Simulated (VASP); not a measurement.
SnO2:

```
Sn O
1.0
     4.27813    0.00000    0.00000
     0.00000    4.54443    0.00000
     0.00000    0.00000    3.06980
Sn O
2 4
Direct
  0.50000 0.50000 0.50000
  0.00000 0.00000 0.00000
  0.30599 0.30617 0.00000
  0.80599 0.19383 0.50000
  0.19401 0.80617 0.50000
  0.69401 0.69383 0.00000
```

- Program: VASP 6.6.1
- Task: relaxation of the atoms
- Functional: LDA
- Potentials or basis: VASP PAW LDA potentials, release 64 (Sn_d, O)
- Cutoff: 520 eV
- k mesh: 6 × 6 × 10
- Occupations: gaussian, width 0.05 eV
- Spin: no spin polarisation

At the start: pressure 57.1 GPa; volume 9.95 Å³/atom.

Q: Where does the relaxation end?

A: Over 23 steps the energy falls by 48.7 meV/atom at a fixed cell; space group Pnnm (No. 58, to 0.1 Å) before and after.

The path:
```csv
step,energy change (eV),largest force (eV/Å),pressure (GPa)
1,0.0000,0.2837,57.10
2,-0.0001,0.3010,56.84
3,-0.0039,0.0573,56.96
4,-0.0045,0.0635,56.96
5,-0.0067,0.0810,56.94
6,-0.0126,0.1166,56.83
7,-0.0307,0.1876,56.48
8,-0.0880,0.3040,55.13
9,-0.2342,0.4054,50.28
10,0.1803,1.9749,38.26
11,-0.2624,0.4199,48.58
12,-0.2746,0.5405,45.34
13,-0.2782,0.4735,46.54
14,-0.2783,0.4888,46.21
15,-0.2893,0.2178,46.33
16,-0.2920,0.0300,46.46
17,-0.2920,0.0305,46.45
18,-0.2920,0.0290,46.41
19,-0.2922,0.0214,46.32
20,-0.2924,0.0107,46.16
21,-0.2924,0.0103,46.11
22,-0.2924,0.0106,46.13
23,-0.2924,0.0004,46.12
```

Final structure:
```yaml
crystal:
  lattice:
    - [4.27813, 0.00000, 0.00000]
    - [0.00000, 4.54443, 0.00000]
    - [0.00000, 0.00000, 3.06980]
  atoms:
    - { symbol: Sn, position: [0.50000, 0.50000, 0.50000] }
    - { symbol: Sn, position: [0.00000, 0.00000, 0.00000] }
    - { symbol: O, position: [0.25172, 0.35572, 0.00000] }
    - { symbol: O, position: [0.75172, 0.14428, 0.50000] }
    - { symbol: O, position: [0.24828, 0.85572, 0.50000] }
    - { symbol: O, position: [0.74828, 0.64428, 0.00000] }
```

Time and hardware: the LDA relaxation behind this (6 atoms in its input) took 5.3 min (wall time) on 2 MPI ranks of Intel Xeon 6975P-C (Granite Rapids). The command was `mpirun -np 2 vasp_std > vasp.out`. The host was shared, so the time is rough.
